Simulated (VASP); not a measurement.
# AlNi3 (Fm-3m) in VASP: further runs

The runs below take AlNi3 through single point, with r2SCAN.

Everything below comes from runs of VASP 6.6.1. Logs are shortened: lines on timing, memory, paths and dates and some standing lists are left out, and cuts for length are marked.

## (1) The cell of the first run

Symmetry: Fm-3m, No. 225, cubic system. Conventional cell: a = 5.604 Å, b = 5.604 Å, c = 5.604 Å, α = 90.00°, β = 90.00°, γ = 90.00°. Within 3.2 Å of Al (site symmetry m-3m) lie 14 Ni at 2.43 to 2.80 Å. Ni (site symmetry -43m) has 4 Al at 2.43 Å and 10 Ni at 2.43 to 2.80 Å within 3.2 Å. Ni (site symmetry m-3m) has 8 Ni at 2.43 Å and 6 Al at 2.80 Å within 3.2 Å.

## (2) Single point, r2SCAN

Contents of POSCAR:

```
AlNi3
1.0
    0.0000000000      2.8018887551      2.8018887551
    2.8018887551      0.0000000000      2.8018887551
    2.8018887551      2.8018887551      0.0000000000
Al Ni
1 3
Direct
    0.5000000000      0.5000000000      0.5000000000
    0.2500000000      0.2500000000      0.2500000000
    0.0000000000      0.0000000000      0.0000000000
    0.7500000000      0.7500000000      0.7500000000
```

Contents of INCAR.step1:

```
PREC = Accurate
ENCUT = 520
ISMEAR = 1
SIGMA = 0.01
LREAL = False
LASPH = True
NELM = 100
NBANDS = 24
GGA = PE
ALGO = Normal
EDIFF = 1E-4
LWAVE = True
LCHARG = False
```

Contents of INCAR.step2:

```
PREC = Accurate
ENCUT = 520
EDIFF = 1E-7
ISMEAR = 1
SIGMA = 0.01
LREAL = False
LASPH = True
NELM = 100
ALGO = Normal
ISIF = 2
LWAVE = False
LCHARG = False
METAGGA = R2SCAN
LMIXTAU = True
NBANDS = 24
ISTART = 1
```

Contents of KPOINTS:

```
regular mesh
0
Gamma
  14 14 14
```

Potentials or basis: VASP PAW PBE potentials, release 64 (Al, Ni).

The run is started by

```console
$ cat potpaw_PBE.64/Al/POTCAR potpaw_PBE.64/Ni/POTCAR > POTCAR
$ cp INCAR.step1 INCAR
$ mpirun -np 1 vasp_std > vasp.out
$ cp INCAR.step2 INCAR
$ mpirun -np 1 vasp_std > vasp.out
```

OUTCAR:

```text
PREC = Accurate
   ENCUT = 520
   EDIFF = 1E-7
   ISMEAR = 1
   LREAL = False
   LASPH = True
   NELM = 100
   ISIF = 2
   METAGGA = R2SCAN
   ISTART = 1

 ion  position               nearest neighbor table
   1  0.500  0.500  0.500-   2 2.43   4 2.43   2 2.43   2 2.43   4 2.43   2 2.43   4 2.43   4 2.43
                             3 2.80   3 2.80   3 2.80   3 2.80   3 2.80   3 2.80
   2  0.250  0.250  0.250-   3 2.43   1 2.43   3 2.43   1 2.43   3 2.43   3 2.43   1 2.43   1 2.43
                             4 2.80   4 2.80   4 2.80   4 2.80   4 2.80   4 2.80
   3  0.000  0.000  0.000-   4 2.43   2 2.43   4 2.43   2 2.43   4 2.43   4 2.43   2 2.43   2 2.43
                             1 2.80   1 2.80   1 2.80   1 2.80   1 2.80   1 2.80
   4  0.750  0.750  0.750-   1 2.43   3 2.43   1 2.43   1 2.43   3 2.43   1 2.43   3 2.43   3 2.43
                             2 2.80   2 2.80   2 2.80   2 2.80   2 2.80   2 2.80

  LATTYP: Found a face centered cubic cell.
 ALAT       =     5.6037775102

  Lattice vectors:

 A1 = (   0.0000000000,   2.8018887551,   2.8018887551)
 A2 = (   2.8018887551,   0.0000000000,   2.8018887551)
 A3 = (   2.8018887551,   2.8018887551,   0.0000000000)

Analysis of symmetry for initial positions (statically):
=====================================================================
 Subroutine PRICEL returns:
 Original cell was already a primitive cell.

 Routine SETGRP: Setting up the symmetry group for a
 face centered cubic supercell.

 Subroutine GETGRP returns: Found 48 space group operations
 (whereof 48 operations were pure point group operations)
 out of a pool of 48 trial point group operations.

The static configuration has the point symmetry O_h .

Analysis of symmetry for dynamics (positions and initial velocities):
=====================================================================
 Subroutine PRICEL returns:
 Original cell was already a primitive cell.

 Routine SETGRP: Setting up the symmetry group for a
 face centered cubic supercell.

 Subroutine GETGRP returns: Found 48 space group operations
 (whereof 48 operations were pure point group operations)
 out of a pool of 48 trial point group operations.

The dynamic configuration has the point symmetry O_h .

 Subroutine INISYM returns: Found 48 space group operations
 (whereof 48 operations are pure point group operations),
 and found     1 'primitive' translations

----------------------------------------------------------------------------------------

[... 98 lines left out ...]
   EDIFFG = 0.1E-05   stopping-criterion for IOM
   NSW    =      0    number of steps for IOM
   IBRION =     -1    ionic relax: 0-MD 1-quasi-New 2-CG
   NFREE  =      0    steps in history (QN), initial steepest desc. (CG)
   ISIF   =      2    stress and relaxation
   ISYM   =      2    0-nonsym 1-usesym 2-fastsym
   POTIM  = 0.5000    time-step for ionic-motion
   TEBEG  =    0.0;   TEEND  =   0.0 temperature during run
   PSTRESS=    0.0 pullay stress
   NELECT =      33.0000    total number of electrons
   NUPDOWN=      -1.0000    fix difference up-down
   EMIN   =  10.00;   EMAX   =-10.00  energy-range for DOS
   EFERMI =   0.00;   METHOD = LEGACY
   ISMEAR =     1;   SIGMA  =   0.01  broadening in eV -4-tet -1-fermi 0-gaus
   EFERMI_NEDOS =   21; number of points for ismear=-14 and -15
   IALGO  =     38    algorithm
   IMIX   =      4    mixing-type and parameters
     AMIX     =   0.40;   BMIX     =  1.00
     AMIX_MAG =   1.60;   BMIX_MAG =  1.00
  volume/ion in A,a.u.               =      11.00        74.22
  Fermi-wavevector in a.u.,A,eV,Ry     =   1.487483  2.810935 30.104316  2.212605
  Thomas-Fermi vector in A             =   2.600638
   LORBIT       =      0    0 simple, 1 ext, 2 COOP (PROOUT), +10 PAW based schemes
   METAGGA = R2SCAN    functional components
   LHFCALC =     F    Hartree Fock is set to
   AEXX    =    0.0000 exact exchange contribution
   IVDW    =     0    specifies the selected vdW correction
   LEPSILON=     F    determine dielectric tensor
   LRPA    =     F    only Hartree local field effects (RPA)
 non-spin polarized calculation
 Methfessel and Paxton  Order N= 1 SIGMA  =   0.01
  energy-cutoff  :      520.00
  volume of cell :       43.99
 maximum number of plane-waves:      1243
 NGX is ok and might be reduce to    30

 number of electron      33.0000017 magnetization

 Free energy of the ion-electron system (eV)
  ---------------------------------------------------
  ext. energy  EPLUGINS =         0.00000000
  ---------------------------------------------------
  free energy    TOTEN  =       -44.04017186 eV

  energy without entropy =      -44.04011073  energy(sigma->0) =      -44.04015149

 E-fermi :   9.7797     XC(G=0): -13.8796

 val. band max:        9.7791371033   @ k =  -0.4286   0.4286   0.0714
 cond. band min:       9.7843809641   @ k =   0.4286   0.4286   0.0000
 fundamental gap:      0.0052438608
 Fermi energy:         9.7797084515

 k-point     1 :       0.0000    0.0000    0.0000
  band No.  band energies     occupation
      1      -0.8936      2.00000
      2       6.0179      2.00000
      3       6.0179      2.00000
      4       6.1340      2.00000
      5       6.1340      2.00000
      6       6.1340      2.00000
[... 637 lines left out ...]
     23      17.9076      0.00000
     24      20.1088      0.00000

 [... further k-points ...]

------------------------ aborting loop because EDIFF is reached ----------------------------------------

  FORCE on cell =-STRESS in cart. coord.  units (eV):
  Direction    XX          YY          ZZ          XY          YZ          ZX
  --------------------------------------------------------------------------------------
  -------------------------------------------------------------------------------------
  Total        0.0232009      0.0232009      0.0232009     -0.0000000     -0.0000000     -0.0000000
  in kB        0.8449538      0.8449538      0.8449538     -0.0000000     -0.0000000     -0.0000000
  external PRESSURE =       0.8449538 kB  Pullay stress =       0.0000000 kB

 VOLUME and BASIS-vectors are now :
 -----------------------------------------------------------------------------
  energy-cutoff  :      520.00
  volume of cell :       43.99
      direct lattice vectors                 reciprocal lattice vectors
     0.000000000  2.801888755  2.801888755    -0.178451053  0.178451053  0.178451053
     2.801888755  0.000000000  2.801888755     0.178451053 -0.178451053  0.178451053
     2.801888755  2.801888755  0.000000000     0.178451053  0.178451053 -0.178451053

 POSITION                                       TOTAL-FORCE (eV/Angst)
 -----------------------------------------------------------------------------------
      2.80189      2.80189      2.80189        -0.000000     -0.000000     -0.000000
      1.40094      1.40094      1.40094         0.000000      0.000000     -0.000000
      0.00000      0.00000      0.00000        -0.000000     -0.000000     -0.000000
      4.20283      4.20283      4.20283        -0.000000     -0.000000      0.000000
 -----------------------------------------------------------------------------------
    total drift:                                0.000000     -0.000000      0.000000

  FREE ENERGIE OF THE ION-ELECTRON SYSTEM (eV)
  ---------------------------------------------------
  free  energy   TOTEN  =       -44.0401718625 eV

  energy  without entropy=      -44.0401107339  energy(sigma->0) =      -44.04015149
```

OUTCAR.step1:

```text
PREC = Accurate
   ENCUT = 520
   ISMEAR = 1
   LREAL = False
   LASPH = True
[... 880 lines left out ...]
      2.80189      2.80189      2.80189        -0.000000     -0.000000     -0.000000
      1.40094      1.40094      1.40094         0.000000      0.000000      0.000000
      0.00000      0.00000      0.00000        -0.000000     -0.000000     -0.000000
      4.20283      4.20283      4.20283        -0.000000     -0.000000     -0.000000
 -----------------------------------------------------------------------------------
    total drift:                                0.000000     -0.000000      0.000000

  FREE ENERGIE OF THE ION-ELECTRON SYSTEM (eV)
  ---------------------------------------------------
  free  energy   TOTEN  =       -21.6555408870 eV

  energy  without entropy=      -21.6555091043  energy(sigma->0) =      -21.65553029
```

Wall time 4.4 min (1 thread of Intel Xeon 6975P-C (Granite Rapids), shared host); peak memory 0.24 GiB.

What came out:

```yaml
Free_energy: -44.0402 eV
Pressure: 0.1 GPa
Band_gap_on_the_k_mesh: zero (an odd number of electrons rules out a gap without spin polarisation)
```

Caveat: the PAW data sets were made with another functional, which shifts forces and pressure a little. Spin polarisation is off, so any magnetic state and its effect on volume and gap are missing.

## (3) Single point, r2SCAN

POSCAR is that of step 2.

Contents of INCAR.step1:

```
PREC = Accurate ; ENCUT = 520
ISMEAR = 1 ; SIGMA = 0.05
LREAL = F ; LASPH = T
NELM = 80 ; NBANDS = 24
GGA = PE ; ALGO = Normal
EDIFF = 1E-4 ; LWAVE = T
LCHARG = F
```

Contents of INCAR.step2:

```
PREC = Accurate ; ENCUT = 520
EDIFF = 1E-7 ; ISMEAR = 1
SIGMA = 0.05 ; LREAL = F
LASPH = T ; NELM = 80
ALGO = Normal ; ISIF = 2
LWAVE = F ; LCHARG = F
METAGGA = R2SCAN ; LMIXTAU = T
NBANDS = 24 ; ISTART = 1
```

Contents of KPOINTS:

```
Automatic mesh
0
Gamma
  14 14 14
```

Potentials or basis: VASP PAW PBE potentials, release 64 (Al, Ni).

The run is started by

```console
$ cat potpaw_PBE.64/Al/POTCAR potpaw_PBE.64/Ni/POTCAR > POTCAR
$ cp INCAR.step1 INCAR
$ mpirun -np 1 vasp_std > vasp.out
$ cp INCAR.step2 INCAR
$ mpirun -np 1 vasp_std > vasp.out
```

It took 4.2 min on 1 thread of Intel Xeon 6975P-C (Granite Rapids), shared host; peak memory 0.24 GiB.

It converged, with:

```yaml
Free_energy: -44.0403 eV
Pressure: 0.1 GPa
Band_gap_on_the_k_mesh: zero (an odd number of electrons rules out a gap without spin polarisation)
```

Levels at points of the mesh, in eV from the Fermi level:
```csv
k point,band 12,band 13,band 14,band 15,band 16,band 17,band 18,band 19,band 20,band 21
"(0.00, 0.00, 0.00)",-0.97,-0.60,-0.60,-0.58,-0.58,5.65,5.65,5.65,6.16,6.16
"(0.50, 0.00, 0.00)",-1.80,-0.70,-0.70,-0.51,-0.51,-0.15,4.49,4.49,4.96,4.96
"(0.50, 0.50, 0.00)",-1.27,-1.12,-0.75,-0.62,-0.45,-0.37,-0.37,-0.03,4.49,4.95
```

Caveat: the PAW data sets were made with another functional, which shifts forces and pressure a little. Spin polarisation is off, so any magnetic state and its effect on volume and gap are missing.

## (4) Single point, r2SCAN

POSCAR is that of step 3.

Contents of INCAR.step1:

```
ALGO = Normal
EDIFF = 1E-4
ENCUT = 520
GGA = PE
ISMEAR = 1
LASPH = T
LCHARG = F
LREAL = F
LWAVE = T
NBANDS = 24
NELM = 60
PREC = Accurate
SIGMA = 0.3
```

Contents of INCAR.step2:

```
ALGO = Normal
EDIFF = 1E-6
ENCUT = 520
ISIF = 2
ISMEAR = 1
ISTART = 1
LASPH = T
LCHARG = T
LELF = T
LMIXTAU = T
LREAL = F
LVHAR = T
LWAVE = F
METAGGA = R2SCAN
NBANDS = 24
NELM = 60
PREC = Accurate
SIGMA = 0.3
```

Contents of KPOINTS:

```
k-points
0
Gamma
  14 14 14
```

Potentials or basis: VASP PAW PBE potentials, release 64 (Al, Ni).

The run is started by

```console
$ cat potpaw_PBE.64/Al/POTCAR potpaw_PBE.64/Ni/POTCAR > POTCAR
$ cp INCAR.step1 INCAR
$ mpirun -np 1 vasp_std > vasp.out
$ cp INCAR.step2 INCAR
$ mpirun -np 1 vasp_std > vasp.out
```

OUTCAR:

```text
EDIFF = 1E-6
   ENCUT = 520
   ISIF = 2
   ISMEAR = 1
   ISTART = 1
   LASPH = T
   LREAL = F
   METAGGA = R2SCAN
   NELM = 60
   PREC = Accurate

 ion  position               nearest neighbor table
   1  0.500  0.500  0.500-   2 2.43   4 2.43   2 2.43   2 2.43   4 2.43   2 2.43   4 2.43   4 2.43
                             3 2.80   3 2.80   3 2.80   3 2.80   3 2.80   3 2.80
   2  0.250  0.250  0.250-   3 2.43   1 2.43   3 2.43   1 2.43   3 2.43   3 2.43   1 2.43   1 2.43
                             4 2.80   4 2.80   4 2.80   4 2.80   4 2.80   4 2.80
   3  0.000  0.000  0.000-   4 2.43   2 2.43   4 2.43   2 2.43   4 2.43   4 2.43   2 2.43   2 2.43
                             1 2.80   1 2.80   1 2.80   1 2.80   1 2.80   1 2.80
   4  0.750  0.750  0.750-   1 2.43   3 2.43   1 2.43   1 2.43   3 2.43   1 2.43   3 2.43   3 2.43
                             2 2.80   2 2.80   2 2.80   2 2.80   2 2.80   2 2.80

  LATTYP: Found a face centered cubic cell.
 ALAT       =     5.6037775102

  Lattice vectors:

 A1 = (   0.0000000000,   2.8018887551,   2.8018887551)
 A2 = (   2.8018887551,   0.0000000000,   2.8018887551)
 A3 = (   2.8018887551,   2.8018887551,   0.0000000000)

Analysis of symmetry for initial positions (statically):
=====================================================================
[... 174 lines left out ...]

  energy without entropy =      -44.07697473  energy(sigma->0) =      -44.04575806

 E-fermi :   9.7424     XC(G=0): -13.8790

 val. band max:        9.7361237510   @ k =  -0.3571   0.2143   0.0000
 cond. band min:       9.7457255181   @ k =  -0.2857   0.5000   0.2143
 fundamental gap:      0.0096017671
 Fermi energy:         9.7423642384

 k-point     1 :       0.0000    0.0000    0.0000
  band No.  band energies     occupation
      1      -0.8937      2.00000
      2       6.0192      2.00000
      3       6.0192      2.00000
      4       6.1396      2.00000
      5       6.1396      2.00000
      6       6.1396      2.00000
[... 637 lines left out ...]
     23      17.9078      0.00000
     24      20.1093      0.00000

 [... further k-points ...]
[... 5 lines left out ...]
  --------------------------------------------------------------------------------------
  -------------------------------------------------------------------------------------
  Total       -0.0226659     -0.0226659     -0.0226659     -0.0000000     -0.0000000      0.0000000
  in kB       -0.8254674     -0.8254674     -0.8254674     -0.0000000     -0.0000000      0.0000000
  external PRESSURE =      -0.8254674 kB  Pullay stress =       0.0000000 kB

 VOLUME and BASIS-vectors are now :
 -----------------------------------------------------------------------------
  energy-cutoff  :      520.00
  volume of cell :       43.99
      direct lattice vectors                 reciprocal lattice vectors
     0.000000000  2.801888755  2.801888755    -0.178451053  0.178451053  0.178451053
     2.801888755  0.000000000  2.801888755     0.178451053 -0.178451053  0.178451053
     2.801888755  2.801888755  0.000000000     0.178451053  0.178451053 -0.178451053

 POSITION                                       TOTAL-FORCE (eV/Angst)
 -----------------------------------------------------------------------------------
      2.80189      2.80189      2.80189        -0.000000     -0.000000      0.000000
      1.40094      1.40094      1.40094        -0.000000     -0.000000     -0.000000
      0.00000      0.00000      0.00000        -0.000000     -0.000000      0.000000
      4.20283      4.20283      4.20283         0.000000      0.000000      0.000000
 -----------------------------------------------------------------------------------
    total drift:                                0.000000     -0.000000      0.000000

  FREE ENERGIE OF THE ION-ELECTRON SYSTEM (eV)
  ---------------------------------------------------
  free  energy   TOTEN  =       -44.0301497224 eV

  energy  without entropy=      -44.0769747300  energy(sigma->0) =      -44.04575806
```

OUTCAR.step1:

```text
EDIFF = 1E-4
   ENCUT = 520
   GGA = PE
   ISMEAR = 1
[... 881 lines left out ...]
      2.80189      2.80189      2.80189         0.000000     -0.000000     -0.000000
      1.40094      1.40094      1.40094         0.000000     -0.000000      0.000000
      0.00000      0.00000      0.00000         0.000000     -0.000000     -0.000000
      4.20283      4.20283      4.20283        -0.000000      0.000000     -0.000000
 -----------------------------------------------------------------------------------
    total drift:                                0.000000     -0.000000      0.000000

  FREE ENERGIE OF THE ION-ELECTRON SYSTEM (eV)
  ---------------------------------------------------
  free  energy   TOTEN  =       -21.6434558872 eV

  energy  without entropy=      -21.7005006300  energy(sigma->0) =      -21.66247080
```

OSZICAR.step1:

```text
N       E                     dE             d eps       ncg     rms          rms(c)
DAV:   1     0.187838629852E+03    0.18784E+03   -0.14289E+04  5032   0.176E+03
DAV:   2    -0.160921573379E+02   -0.20393E+03   -0.19211E+03  5000   0.322E+02
DAV:   3    -0.249877526127E+02   -0.88956E+01   -0.84749E+01  6128   0.920E+01
DAV:   4    -0.251228493169E+02   -0.13510E+00   -0.13502E+00  6152   0.982E+00
DAV:   5    -0.251269102688E+02   -0.40610E-02   -0.40609E-02  6480   0.156E+00    0.181E+01
DAV:   6    -0.248351948579E+02    0.29172E+00   -0.33814E+01  5840   0.101E+02    0.162E+01
DAV:   7    -0.217824151336E+02    0.30528E+01   -0.10430E+01  5888   0.611E+01    0.541E+00
DAV:   8    -0.219061964647E+02   -0.12378E+00   -0.10435E+00  5608   0.351E+01    0.581E+00
DAV:   9    -0.216595638513E+02    0.24663E+00   -0.19964E-01  6728   0.175E+01    0.125E+00
DAV:  10    -0.216446762139E+02    0.14888E-01   -0.52823E-02  7792   0.543E+00    0.524E-01
DAV:  11    -0.216434377534E+02    0.12385E-02   -0.75031E-03  6912   0.220E+00    0.941E-02
DAV:  12    -0.216434558872E+02   -0.18134E-04   -0.53962E-04  5672   0.406E-01
   1 F= -.21643456E+02 E0= -.21662471E+02  d E =0.570447E-01
```

Run time: 4.1 min. Hardware: 1 thread of Intel Xeon 6975P-C (Granite Rapids), shared host; peak memory 0.24 GiB.

Results:

```yaml
Free_energy: -44.0301 eV
Pressure: -0.1 GPa
Band_gap_on_the_k_mesh: zero (an odd number of electrons rules out a gap without spin polarisation)
```

Caveat: the PAW data sets were made with another functional, which shifts forces and pressure a little.

(Continued in part 2 of 2.)
